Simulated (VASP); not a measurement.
# HClF2 (P6/mmm) in VASP: further runs

The runs below take HClF2 through single point, with PBE+D3(BJ).

Program: VASP 6.6.1. These are calculated values, not measurements. Logs are shortened: lines on timing, memory, paths and dates and some standing lists are left out, and cuts for length are marked.

**1. The cell of the first run**

Symmetry: P6/mmm, No. 191, hexagonal system. The conventional cell has a = 3.790 Å, b = 3.790 Å, c = 6.054 Å, α = 90.00°, β = 90.00°, γ = 120.00°. Within 1.5 Å of H (site symmetry 6/mmm) lie 2 F at 1.13 Å. Within 2.5 Å of Cl (site symmetry 6/mmm) lie 2 F at 1.89 Å. Within 1.5 Å of F (site symmetry 6mm) lie 1 H at 1.13 Å.

**2. Single point, PBE+D3(BJ)**

INCAR

```
SYSTEM = HClF2
PREC = Accurate ; ENCUT = 520
EDIFF = 1E-6 ; ISMEAR = 0
SIGMA = 0.02 ; LREAL = .FALSE.
LASPH = .TRUE. ; NELM = 60
ALGO = Normal ; ISIF = 2
LWAVE = .FALSE. ; LCHARG = .FALSE.
GGA = PE ; IVDW = 12
NBANDS = 19
```

KPOINTS

```
regular mesh
0
G
  12 12 6
  0 0 0
```

POSCAR

```
HClF2
1.0
    3.7897615681      0.0000000000      0.0000000000
   -1.8948807840      3.2820297922      0.0000000000
    0.0000000000      0.0000000000      6.0537510475
H Cl F
1 1 2
Direct
    0.0000000000      0.0000000000      0.5000000000
    0.0000000000      0.0000000000      0.0000000000
    0.0000000000      0.0000000000      0.3128112326
    0.0000000000      0.0000000000      0.6871887674
```

Potentials or basis: VASP PAW PBE potentials, release 64 (H, Cl, F).

Started as:

```bash
cat potpaw_PBE.64/H/POTCAR potpaw_PBE.64/Cl/POTCAR potpaw_PBE.64/F/POTCAR > POTCAR
mpirun -np 1 vasp_std > vasp.out
```

OUTCAR:

```text
SYSTEM = HClF2
   PREC = Accurate
   ENCUT = 520
   EDIFF = 1E-6
   ISMEAR = 0
   LREAL = .FALSE.
   LASPH = .TRUE.
   NELM = 60
   ISIF = 2
   GGA = PE
   IVDW = 12
 IVDW          = 12

 ion  position               nearest neighbor table
   1  0.000  0.000  0.500-   3 1.13   4 1.13
   2  0.000  0.000  0.000-   3 1.89   4 1.89
   3  0.000  0.000  0.313-   1 1.13   2 1.89
   4  0.000  0.000  0.687-   1 1.13   2 1.89

  LATTYP: Found a hexagonal cell.
 ALAT       =     3.7897615681
 C/A-ratio  =     1.5973962844

  Lattice vectors:

 A1 = (   3.7897615681,   0.0000000000,   0.0000000000)
 A2 = (  -1.8948807840,   3.2820297922,   0.0000000000)
 A3 = (   0.0000000000,   0.0000000000,   6.0537510475)

Analysis of symmetry for initial positions (statically):
=====================================================================
 Subroutine PRICEL returns:
 Original cell was already a primitive cell.

 Routine SETGRP: Setting up the symmetry group for a
 hexagonal supercell.

 Subroutine GETGRP returns: Found 24 space group operations
 (whereof 24 operations were pure point group operations)
 out of a pool of 24 trial point group operations.

The static configuration has the point symmetry D_6h.

Analysis of symmetry for dynamics (positions and initial velocities):
=====================================================================
 Subroutine PRICEL returns:
 Original cell was already a primitive cell.

 Routine SETGRP: Setting up the symmetry group for a
 hexagonal supercell.

 Subroutine GETGRP returns: Found 24 space group operations
 (whereof 24 operations were pure point group operations)
 out of a pool of 24 trial point group operations.

The dynamic configuration has the point symmetry D_6h.

 Subroutine INISYM returns: Found 24 space group operations
 (whereof 24 operations are pure point group operations),
 and found     1 'primitive' translations

----------------------------------------------------------------------------------------

                                     Primitive cell

  volume of cell :      75.2972

  direct lattice vectors                    reciprocal lattice vectors
     3.789761568  0.000000000  0.000000000     0.263868843  0.152344748  0.000000000
    -1.894880784  3.282029792  0.000000000     0.000000000  0.304689495  0.000000000
     0.000000000  0.000000000  6.053751047     0.000000000  0.000000000  0.165186839

  length of vectors
     3.789761568  3.789761568  6.053751047     0.304689495  0.304689495  0.165186839

  position of ions in fractional coordinates (direct lattice)
     0.000000000  0.000000000  0.500000000
     0.000000000  0.000000000  0.000000000
     0.000000000  0.000000000  0.312811233
     0.000000000  0.000000000  0.687188767

  ion indices of the primitive-cell ions
   primitive index   ion index
                 1           1
                 2           2
                 3           3
                 4           4

----------------------------------------------------------------------------------------

 KPOINTS: regular mesh

Automatic generation of k-mesh.
 Grid dimensions read from file:
 generate k-points for:   12   12    6

 Generating k-lattice:

  Cartesian coordinates                     Fractional coordinates (reciprocal lattice)
     0.021989070  0.012695396  0.000000000     0.083333333 -0.000000000  0.000000000
     0.000000000  0.025390791  0.000000000     0.000000000  0.083333333  0.000000000
     0.000000000  0.000000000  0.027531140     0.000000000  0.000000000  0.166666667

  Length of vectors
     0.025390791  0.025390791  0.027531140

  Shift w.r.t. Gamma in fractional coordinates (k-lattice)
     0.000000000  0.000000000  0.000000000

 Subroutine IBZKPT returns following result:
 ===========================================

 Found     76 irreducible k-points:

 Following reciprocal coordinates:
            Coordinates               Weight
  0.000000  0.000000  0.000000      1.000000
  0.083333  0.000000  0.000000      6.000000
  0.166667  0.000000  0.000000      6.000000
  0.250000 -0.000000  0.000000      6.000000
  0.333333  0.000000  0.000000      6.000000
  0.416667 -0.000000  0.000000      6.000000
[... 16 lines left out ...]
  0.250000 -0.000000  0.166667     12.000000
  0.333333  0.000000  0.166667     12.000000
 [... further k-points ...]
   k-points           NKPTS =     76   k-points in BZ     NKDIM =     76   number of bands    NBANDS=     19
   number of dos      NEDOS =    301   number of ions     NIONS =      4
   total plane-waves  NPLWV =  37632
   dimension x,y,z NGX =    28 NGY =   28 NGZ =   48
   dimension x,y,z NGXF=    56 NGYF=   56 NGZF=   96
   ions per type =               1   1   2
   NGX,Y,Z   is equivalent  to a cutoff of  12.28, 12.28, 13.18 a.u.
   NGXF,Y,Z  is equivalent  to a cutoff of  24.57, 24.57, 26.36 a.u.
 SYSTEM =  HClF2
   PREC   = accura    normal or accurate (medium, high low for compatibility)
   ISTART =      0    job   : 0-new  1-cont  2-samecut
   ICHARG =      2    charge: 1-file 2-atom 10-const
   ISPIN  =      1    spin polarized calculation?
   LNONCOLLINEAR =      F non collinear calculations
   LSORBIT =      F    spin-orbit coupling
   LASPH  =      T    aspherical Exc in radial PAW
   ENCUT  =  520.0 eV  38.22 Ry    6.18 a.u.   7.05  7.05 11.26*2*pi/ulx,y,z
   NELM   =     60;   NELMIN=  2; NELMDL= -5     # of ELM steps
   EDIFF  = 0.1E-05   stopping-criterion for ELM
   LREAL  =      F    real-space projection
   EDIFFG = 0.1E-04   stopping-criterion for IOM
   NSW    =      0    number of steps for IOM
   IBRION =     -1    ionic relax: 0-MD 1-quasi-New 2-CG
   NFREE  =      0    steps in history (QN), initial steepest desc. (CG)
   ISIF   =      2    stress and relaxation
   ISYM   =      2    0-nonsym 1-usesym 2-fastsym
   POTIM  = 0.5000    time-step for ionic-motion
   TEBEG  =    0.0;   TEEND  =   0.0 temperature during run
   PSTRESS=    0.0 pullay stress
   NELECT =      22.0000    total number of electrons
   NUPDOWN=      -1.0000    fix difference up-down
   EMIN   =  10.00;   EMAX   =-10.00  energy-range for DOS
   EFERMI =   0.00;   METHOD = LEGACY
   ISMEAR =     0;   SIGMA  =   0.02  broadening in eV -4-tet -1-fermi 0-gaus
   EFERMI_NEDOS =   21; number of points for ismear=-14 and -15
   IALGO  =     38    algorithm
   IMIX   =      4    mixing-type and parameters
     AMIX     =   0.40;   BMIX     =  1.00
     AMIX_MAG =   1.60;   BMIX_MAG =  1.00
  volume/ion in A,a.u.               =      18.82       127.03
  Fermi-wavevector in a.u.,A,eV,Ry     =   1.086316  2.052839 16.055989  1.180082
  Thomas-Fermi vector in A             =   2.222450
   LORBIT       =      0    0 simple, 1 ext, 2 COOP (PROOUT), +10 PAW based schemes
   GGA     = PE    functional components
   LHFCALC =     F    Hartree Fock is set to
   AEXX    =    0.0000 exact exchange contribution
   IVDW    =    12    specifies the selected vdW correction
   LEPSILON=     F    determine dielectric tensor
   LRPA    =     F    only Hartree local field effects (RPA)
 non-spin polarized calculation
 Gauss-broadening in eV      SIGMA  =   0.02
  energy-cutoff  :      520.00
  volume of cell :       75.30
 maximum number of plane-waves:      2044
   NGX = 15   NGY = 15   NGZ = 23

 number of electron      22.0000026 magnetization

 Free energy of the ion-electron system (eV)
  ---------------------------------------------------
  ext. energy  EPLUGINS =         0.00000000
  ---------------------------------------------------
  free energy    TOTEN  =       -11.73781069 eV

  energy without entropy =      -11.73781069  energy(sigma->0) =      -11.73781069

 E-fermi :  -2.9543     XC(G=0):  -6.8943

 val. band max:       -3.0913452099   @ k =   0.0000   0.0000   0.5000
 cond. band min:      -1.8939664680   @ k =   0.0000   0.0000   0.5000
 fundamental gap:      1.1973787419
 Fermi energy:        -2.9542708684

 k-point     1 :       0.0000    0.0000    0.0000
  band No.  band energies     occupation
      1     -26.5829      2.00000
      2     -25.4210      2.00000
      3     -17.4902      2.00000
      4      -9.8641      2.00000
      5      -9.5698      2.00000
      6      -6.6599      2.00000
[... 11 lines left out ...]
     18      12.3388      0.00000
     19      13.0458      0.00000

 k-point     2 :       0.0833    0.0000    0.0000
  band No.  band energies     occupation
      1     -26.5813      2.00000
      2     -25.4199      2.00000
      3     -17.4803      2.00000
      4      -9.8596      2.00000
      5      -9.5666      2.00000
      6      -6.6996      2.00000
[... 11 lines left out ...]
     18      12.2592      0.00000
     19      12.9478      0.00000

 k-point     3 :       0.1667    0.0000    0.0000
  band No.  band energies     occupation
      1     -26.5769      2.00000
      2     -25.4166      2.00000
      3     -17.4530      2.00000
      4      -9.8468      2.00000
      5      -9.5577      2.00000
      6      -6.8078      2.00000
[... 11 lines left out ...]
     18      11.9790      0.00000
     19      12.6496      0.00000

 k-point     4 :       0.2500   -0.0000    0.0000
  band No.  band energies     occupation
      1     -26.5706      2.00000
      2     -25.4121      2.00000
      3     -17.4151      2.00000
      4      -9.8283      2.00000
      5      -9.5454      2.00000
      6      -6.9551      2.00000
[... 407 lines left out ...]
     18      12.1291      0.00000
     19      12.4023      0.00000

 k-point    23 :       0.2500   -0.0000    0.1667
  band No.  band energies     occupation
      1     -26.5487      2.00000
      2     -25.4482      2.00000
      3     -17.3024      2.00000
      4     -11.0534      2.00000
      5      -8.1835      2.00000
      6      -6.9026      2.00000
[... 11 lines left out ...]
     18      11.4619      0.00000
     19      11.7708      0.00000

 k-point    24 :       0.3333    0.0000    0.1667
  band No.  band energies     occupation
      1     -26.5426      2.00000
      2     -25.4435      2.00000
      3     -17.2636      2.00000
      4     -11.0386      2.00000
      5      -8.1669      2.00000
      6      -7.0473      2.00000
[... 11 lines left out ...]
     18      11.2973      0.00000
     19      12.2529      0.00000

 [... further k-points ...]

------------------------ aborting loop because EDIFF is reached ----------------------------------------

 Edisp (eV)   -0.18543

 E8    (eV) :    -0.0492

  FORCE on cell =-STRESS in cart. coord.  units (eV):
  Direction    XX          YY          ZZ          XY          YZ          ZX
  --------------------------------------------------------------------------------------
  -------------------------------------------------------------------------------------
  Total      -0.09998    -0.09998    -0.09014    -0.00000     0.00000     0.00000
  in kB      -2.12745    -2.12745    -1.91804    -0.00000     0.00000     0.00000
  external pressure =       -2.06 kB  Pullay stress =        0.00 kB

 VOLUME and BASIS-vectors are now :
 -----------------------------------------------------------------------------
  energy-cutoff  :      520.00
  volume of cell :       75.30
      direct lattice vectors                 reciprocal lattice vectors
     3.789761568  0.000000000  0.000000000     0.263868843  0.152344748  0.000000000
    -1.894880784  3.282029792  0.000000000     0.000000000  0.304689495  0.000000000
     0.000000000  0.000000000  6.053751047     0.000000000  0.000000000  0.165186839

 POSITION                                       TOTAL-FORCE (eV/Angst)
 -----------------------------------------------------------------------------------
      0.00000      0.00000      3.02688         0.000000      0.000000      0.000000
      0.00000      0.00000      0.00000         0.000000      0.000000      0.000000
      0.00000      0.00000      1.89368         0.000000     -0.000000     -0.081434
      0.00000      0.00000      4.16007        -0.000000      0.000000      0.081434
 -----------------------------------------------------------------------------------
    total drift:                               -0.000000     -0.000000      0.000000

  FREE ENERGIE OF THE ION-ELECTRON SYSTEM (eV)
  ---------------------------------------------------
  free  energy   TOTEN  =       -11.9232440873 eV

  energy  without entropy=      -11.9232440873  energy(sigma->0) =      -11.92324409
```

It took 32 s on 1 thread of Intel Xeon 6975P-C (Granite Rapids), shared host; peak memory 0.25 GiB.

What came out:

```
Free energy                : -11.9232 eV
Pressure                   : -0.2 GPa
Largest force              : 0.081 eV/Å
Band gap on the k mesh     : 1.20 eV
Dispersion energy per atom : -0.046 eV
```

Forces on the atoms (eV/Å):
```
H    0.000  0.000  0.000
Cl   0.000  0.000  0.000
F    0.000  0.000 -0.081
F    0.000  0.000  0.081
```

Levels at points of the mesh, in eV from the valence-band top:
| k point | band 8 | band 9 | band 10 | band 11 | band 12 | band 13 | band 14 | band 15 |
| --- | --- | --- | --- | --- | --- | --- | --- | --- |
| (0.00, 0.00, 0.00) | -2.75 | -2.75 | -0.13 | -0.13 | 3.11 | 6.40 | 9.41 | 10.54 |
| (0.50, 0.00, 0.00) | -3.01 | -2.80 | -1.11 | -0.35 | 3.28 | 9.24 | 9.98 | 11.34 |
| (0.00, 0.00, 0.50) | -3.18 | -3.06 | 0.00 | 0.00 | 1.20 | 7.36 | 7.62 | 13.28 |
| (0.50, 0.00, 0.50) | -3.29 | -3.02 | -0.87 | -0.21 | 1.44 | 9.74 | 9.93 | 10.83 |

**3. Single point, PBE+D3(BJ) (19.39 Å³/atom)**

This run uses another cell than the first one, of 19.39 Å³/atom.

INCAR

```
SYSTEM = HClF2
PREC = Accurate
ENCUT = 520
EDIFF = 1E-6
ISMEAR = 0
SIGMA = 0.02
LREAL = .False.
LASPH = .True.
NELM = 60
ALGO = Normal
ISIF = 2
LWAVE = .False.
LCHARG = .False.
GGA = PE
IVDW = 12
NBANDS = 19
```

KPOINTS

```
regular mesh
0
Gamma
  12 12 6
  0 0 0
```

POSCAR

```
HClF2
1.0
    3.8457856106      0.0000000000      0.0000000000
   -1.9228928053      3.3305480363      0.0000000000
    0.0000000000      0.0000000000      6.0550176888
H Cl F
1 1 2
Direct
    0.0000000000      0.0000000000      0.5000000000
    0.0000000000      0.0000000000      0.0000000000
    0.0000000000      0.0000000000      0.3128138992
    0.0000000000      0.0000000000      0.6871861008
```

Potentials or basis: VASP PAW PBE potentials, release 64 (H, Cl, F).

Started as:

```bash
cat potpaw_PBE.64/H/POTCAR potpaw_PBE.64/Cl/POTCAR potpaw_PBE.64/F/POTCAR > POTCAR
mpirun -np 1 vasp_std > vasp.out
```

Wall time 41 s (1 thread of Intel Xeon 6975P-C (Granite Rapids), shared host); peak memory 0.26 GiB.

Results (log left out):

```yaml
Free_energy: -11.9228 eV
Pressure: -0.3 GPa
Largest_force: 0.082 eV/Å
Band_gap_on_the_k_mesh: 1.25 eV
Dispersion_energy_per_atom: -0.045 eV
```

Forces in eV/Å, atoms in the order of the input:
```
H    0.000  0.000  0.000
Cl   0.000  0.000  0.000
F    0.000  0.000 -0.082
F    0.000  0.000  0.082
```

Levels at points of the mesh, in eV from the valence-band top:
| k point | band 7 | band 8 | band 9 | band 10 | band 11 | band 12 | band 13 | band 14 | band 15 | band 16 |
| --- | --- | --- | --- | --- | --- | --- | --- | --- | --- | --- |
| (0.00, 0.00, 0.00) | -3.54 | -2.71 | -2.71 | -0.13 | -0.13 | 3.16 | 6.39 | 9.43 | 10.53 | 13.10 |
| (0.50, 0.00, 0.00) | -3.65 | -2.94 | -2.76 | -1.03 | -0.33 | 3.31 | 9.22 | 9.90 | 11.36 | 11.53 |
| (0.00, 0.00, 0.50) | -3.15 | -3.15 | -3.02 | 0.00 | 0.00 | 1.25 | 7.37 | 7.59 | 13.22 | 13.22 |
| (0.50, 0.00, 0.50) | -3.27 | -3.25 | -2.97 | -0.79 | -0.19 | 1.47 | 9.74 | 9.87 | 10.77 | 12.22 |

[end of part 1 of 2]
